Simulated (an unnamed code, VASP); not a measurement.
Two plane-wave programs on Mo

```xyz
9
Lattice="2.6977 0.0000 0.0000 -0.8992 2.5434 0.0000 0.0000 0.0000 29.6211" Properties=species:S:1:pos:R:3 pbc="T T T"
Mo    0.0000    0.0000    6.1052
Mo    0.8992    1.2717    8.2051
Mo    0.0000    0.0000   10.4135
Mo    0.8992    1.2717   12.6134
Mo    0.0000    0.0000   14.8106
Mo    0.8992    1.2717   17.0077
Mo    0.0000    0.0000   19.2076
Mo    0.8992    1.2717   21.4160
Mo    0.0000    0.0000   23.5159
```

Alike in both runs: functional LDA; k mesh 16 × 16 × 1; occupations methfessel-paxton of order 1, width 0.1 eV; no spin polarisation.

The unnamed code relaxed the structure, and its values are those at the end. VASP's run is a single point on that final structure, the one shown.

|  | VASP | unnamed code |
| --- | --- | --- |
| version | VASP 6.6.1 | unnamed code |
| potentials or method | VASP PAW LDA potentials, release 64 (Mo_sv) | scalar-relativistic, plane waves, PAW |
| plane-wave cutoff (eV) | 450 | 420 |
| valence electrons in the cell | 126 | 126 |

```tsv
	VASP	unnamed code	unnamed code less VASP
gap on the k mesh at the Fermi level (eV)	none	none	-
rms of the force components (eV/Å)	0.019	0.003	-0.0163
```

LDA's correlation is that of Perdew and Zunger in VASP and of Perdew and Wang (1992) in the unnamed code. A gap of «none» marks a metal or a gap that the smearing closes.

Cost of the runs:

|  | unnamed code | VASP |
| --- | --- | --- |
| wall time | 56 s | not given |
| run on | 4 threads | 4 cores (one MPI rank each) |
| processor | Intel Xeon Platinum 8488C (Sapphire Rapids) | Intel Xeon Platinum 8259CL (Skylake/Cascade Lake) |
| launch command | `dft run input.yaml --threads 4 --pin off --max-ram 12288MiB --backend cpu --events-out ev --progress --plain --runs-dir out` | `mpirun -np 4 vasp_std > vasp.out` |

Each time is that of a single run on a shared host, so it is rough. The unnamed code's time covers its whole relaxation, of 5 steps. The unnamed code was a development build. These times show the scale of the cost.
